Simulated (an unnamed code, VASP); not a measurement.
## Zn: VASP beside the unnamed code

INCAR

```
PREC     = Accurate       # precision mode
ENCUT    = 520            # plane-wave cutoff, eV
EDIFF    = 1E-7           # SCF threshold, eV
ISMEAR   = -1             # smearing method
SIGMA    = 0.05           # smearing width, eV
LREAL    = F              # projectors in reciprocal space
LASPH    = T              # aspherical terms in the spheres
NELM     = 100            # most SCF steps
ALGO     = Normal         # electronic algorithm
ISIF     = 2              # what is computed and relaxed
LWAVE    = F              # write WAVECAR
LCHARG   = F              # write CHGCAR
GGA      = PE             # functional
NBANDS   = 19             # bands
```

Contents of KPOINTS:

```
regular mesh
0
Gamma
  13 13 6
```

The input POSCAR:

```
Zn
1.0
    2.6700000000      0.0000000000      0.0000000000
   -1.3350000000      2.3122878281      0.0000000000
    0.0000000000      0.0000000000      4.9660000000
Zn
2
Direct
    0.3333333333      0.6666666667      0.2500000000
    0.6666666667      0.3333333333      0.7500000000
```

Input for the unnamed code:

```yaml
crystal:
  lattice:
    - [2.67, 0.0, 0.0]
    - [-1.335, 2.3122878281, 0.0]
    - [0.0, 0.0, 4.966]
  atoms:
    - { symbol: Zn, position: [0.3333333333, 0.6666666667, 0.25] }
    - { symbol: Zn, position: [0.6666666667, 0.3333333333, 0.75] }
kpoints:
  mp_grid: { grid: [13, 13, 6] }
scf:
  occupations: { method: fermi_dirac, width: 0.05 }
hamiltonian:
  xc: pbe
  pseudopotentials: { kind: nc }
output:
  forces: true
  stress: true
  eigenvalues: true
  populations: true
```

Change from the starting cell: shortest bond scaled by 1, norm-conserving files.

Alike in both runs: task single point; functional PBE; k mesh 13 × 13 × 6; occupations fermi-dirac, width 0.05 eV; no spin polarisation.

|  | VASP | unnamed code |
| --- | --- | --- |
| version | VASP 6.6.1 | unnamed code |
| potentials or method | VASP PAW PBE potentials, release 64 (Zn) | scalar-relativistic |
| plane-wave cutoff (eV) | 520 | 1143 |
| valence electrons in the cell | 24 | 40 |

```csv
,VASP,unnamed code,unnamed code less VASP
pressure (GPa),-0.7,-1.0,-0.36
"traceless stress, the component that is largest in VASP (GPa)",0.45,0.58,+0.128
```

VASP's potentials hold 24 valence electrons a cell and the unnamed code's 40, so a difference there can come from the potentials and not from the codes.

How long it took:

- unnamed code: 6.9 s of wall time on 1 thread of an Intel Xeon 6975P-C (Granite Rapids), started by `dft run input.yaml --threads 1 --pin off --max-ram 2048MiB --backend cpu --events-out ev --progress --plain --runs-dir out`.

Each run was timed once on a host shared with other jobs, which can slow it. A time includes anything else that the run computed. The unnamed code was a development build. These times show the scale of the cost.
